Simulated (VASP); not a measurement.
Input of a VASP 6.6.1 run:

Contents of INCAR:

```
PREC = Accurate
ENCUT = 500
EDIFF = 1E-6
ISMEAR = -1
SIGMA = 0.1
LREAL = F
LASPH = T
NELM = 120
ALGO = Normal
ISIF = 2
LWAVE = F
LCHARG = F
GGA = PE
NBANDS = 30
GGA_COMPAT = F
```

The input KPOINTS:

```
regular mesh
0
Gamma
  2 2 2
```

The input POSCAR:

```
P
1.0
    5.4860435000      0.0000000000      0.0000000000
    0.0000000000      5.4860435000      0.0000000000
    0.0000000000      0.0000000000      5.4860435000
P
8
Direct
    0.5000000000      0.5000000000      0.0000000000
    0.0000000000      0.0000000000      0.0000000000
    0.5000000000      0.0000000000      0.5000000000
    0.0000000000      0.5000000000      0.5000000000
    0.7500000000      0.2500000000      0.2500000000
    0.2500000000      0.7500000000      0.2500000000
    0.7500000000      0.7500000000      0.7500000000
    0.2500000000      0.2500000000      0.7500000000
```

Potentials or basis: VASP PAW PBE potentials, release 64 (P).

Command:

```console
$ cat potpaw_PBE.64/P/POTCAR > POTCAR
$ mpirun -np 1 vasp_std > vasp.out
```

Problem. Estimate the band gap on the k mesh.

Solution. Zero (bands 20 and 21 overlap by 1.18 eV).

Problem. What does it give for the pressure?

Solution. -2.8 GPa.

Caveat: the k points lie up to 0.57 Å⁻¹ apart, too coarse for converged energies and pressures of a metal.

Timing: the PBE single point behind this (8 atoms in its input) took 20 s of wall time on one MPI rank of Intel Xeon 8481C. The host was shared, so the time is rough.
